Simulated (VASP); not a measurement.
Here is a VASP 6.6.1 calculation.

Contents of POSCAR:

```
Li
1.0
   -1.7546500000      1.7546500000      1.7546500000
    1.7546500000     -1.7546500000      1.7546500000
    1.7546500000      1.7546500000     -1.7546500000
Li
1
Direct
    0.0000000000      0.0000000000      0.0000000000
```

File INCAR.step1:

```
ALGO = Normal ; EDIFF = 1E-5
ENCUT = 600 ; GGA = PE
ISMEAR = -1 ; LASPH = T
LCHARG = F ; LREAL = F
LWAVE = T ; NBANDS = 8
NELM = 80 ; PREC = Accurate
SIGMA = 0.05
```

INCAR.step2

```
AEXX = 0.2 ; AGGAC = 0.81
AGGAX = 0.72 ; ALDAC = 0.19
ALGO = Normal ; EDIFF = 1E-6
EDIFFG = -0.01 ; ENCUT = 600
GGA = B3 ; IBRION = 2
ISIF = 3 ; ISMEAR = -1
ISTART = 1 ; LASPH = T
LCHARG = F ; LHFCALC = T
LREAL = F ; LWAVE = F
NELM = 80 ; NSW = 60
PREC = Accurate ; PRECFOCK = Normal
SIGMA = 0.05
```

The input KPOINTS:

```
k-points
0
Gamma
  6 6 6
```

Potentials or basis: VASP PAW PBE potentials, release 64 (Li_sv).

Launch:

```console
$ cat potpaw_PBE.64/Li_sv/POTCAR > POTCAR
$ cp INCAR.step1 INCAR
$ mpirun -np 1 vasp_std > vasp.out
$ cp INCAR.step2 INCAR
$ mpirun -np 1 vasp_std > vasp.out
```

**Question.** Estimate the band gap on the k mesh.

**Answer.** Zero (an odd number of electrons rules out a gap without spin polarisation).

**Question.** What does it give for the space group after relaxing (to 0.1 Å)?

**Answer.** Im-3m (No. 229).

Final structure:
```
Li
1.0
    -1.71583    1.71583    1.71583
     1.71583   -1.71583    1.71583
     1.71583    1.71583   -1.71583
Li
1
Direct
  0.00000 0.00000 0.00000
```

The B3LYP cell relaxation behind this took 3.5 min of wall time on one MPI rank of Intel Xeon Platinum 8375C (Ice Lake). The host was shared with other jobs, which can slow a run.
